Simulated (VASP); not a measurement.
Here is a VASP 6.6.1 calculation.

INCAR

```
PREC = Accurate
ENCUT = 400
EDIFF = 1E-6
ISMEAR = 0
SIGMA = 0.03
LREAL = False
LASPH = True
NELM = 120
ALGO = Normal
ISIF = 2
LWAVE = False
LCHARG = False
LDIPOL = True
IDIPOL = 3
DIPOL = 0.5 0.5 0.500
GGA = PS
NBANDS = 18
GGA_COMPAT = False
NELMDL = -8
```

File KPOINTS:

```
Automatic mesh
0
Gamma
  12 12 1
```

The input POSCAR:

```
PtSe2
1.0
    3.6837148453      0.0000000000      0.0000000000
   -1.8418574226      3.1901906363      0.0000000000
    0.0000000000      0.0000000000     18.6496799311
Se Pt
2 1
Direct
    0.3333333333      0.6666666667      0.4289617854
    0.6666666667      0.3333333333      0.5710382146
    0.0000000000      0.0000000000      0.5000000000
```

Potentials or basis: VASP PAW PBE potentials, release 64 (Se, Pt).

The run is started by

```sh
$ cat potpaw_PBE.64/Se/POTCAR potpaw_PBE.64/Pt/POTCAR > POTCAR
$ mpirun -np 1 vasp_std > vasp.out
```

(1) Estimate the largest force.

(2) Estimate the band gap on the k mesh.

Results:

(1) 0.228 eV/Å.

(2) 1.35 eV (least direct gap 1.67 eV).

Caveat: the PAW data sets were made with another functional, which shifts forces and pressure a little; spin-orbit coupling is left out, which moves the levels of the heavy elements.

Timing: the PBEsol single point behind this (3 atoms in its input) took 73 s of wall time on one MPI rank of Intel Xeon 8481C. The host was shared with other jobs.
